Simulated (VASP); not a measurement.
Set up this calculation in VASP 6.6.1, as the native input.

- Task: relaxation of cell and atoms
- Functional: RPBE
- Dispersion: D4
- Potentials or basis: VASP PAW PBE potentials, release 64 (Sn_d)
- Cutoff: 600 eV
- k mesh: 9 × 9 × 9
- Occupations: fermi-dirac, width 0.05 eV
- Spin: no spin polarisation
- Dipole correction: no
- Further INCAR settings: ALGO = Normal; EDIFF = 1e-07; IBRION = 2; EDIFFG = -0.01; NSW = 60; ISIF = 3

The structure of Sn lies in POSCAR:

```
Sn
1.0
   -2.9401404553      2.9401404553      1.5993019889
    2.9401404553     -2.9401404553      1.5993019889
    2.9401404553      2.9401404553     -1.5993019889
Sn
2
Direct
    0.0000000000      0.0000000000      0.0000000000
    0.7500000000      0.2500000000      0.5000000000
```

These files were run (other wordings do the same):

INCAR

```
PREC = Accurate
ENCUT = 600
EDIFF = 1E-7
ISMEAR = -1
SIGMA = 0.05
LREAL = False
LASPH = True
NELM = 100
ALGO = Normal
ISIF = 3
LWAVE = False
LCHARG = False
GGA = RP
IVDW = 13
IBRION = 2
NSW = 60
EDIFFG = -0.01
```

KPOINTS

```
Automatic mesh
0
Gamma
  9 9 9
```

Potentials or basis: VASP PAW PBE potentials, release 64 (Sn_d).

The run is started by

```sh
$ cat potpaw_PBE.64/Sn_d/POTCAR > POTCAR
$ mpirun -np 1 vasp_std > vasp.out
```

Results of the run:

| Property | Result |
| --- | --- |
| Relaxed volume | 26.92 Å³/atom |
| Relaxed cell | a = 4.419 Å, b = 4.419 Å, c = 4.419 Å, α = 97.36°, β = 97.36°, γ = 138.07° |
| Space group after relaxing (to 0.1 Å) | I4_1/amd (No. 141) |
| Energy gained by relaxing | 3.3 meV/atom |
| Ionic steps | 4 |
| Pressure after relaxing | 0.0 GPa |
| Band gap on the k mesh | zero (bands 14 and 15 overlap by 4.08 eV) |
| Dispersion energy per atom | -0.775 eV |

Caveat: the PAW data sets were made with another functional, which shifts forces and pressure a little; spin-orbit coupling is left out, which moves the levels of the heavy elements.

It took 2 min on 1 thread of Intel(R) Xeon(R) 6975P-C (Granite Rapids) (shared host), peak memory 0.25 GiB.
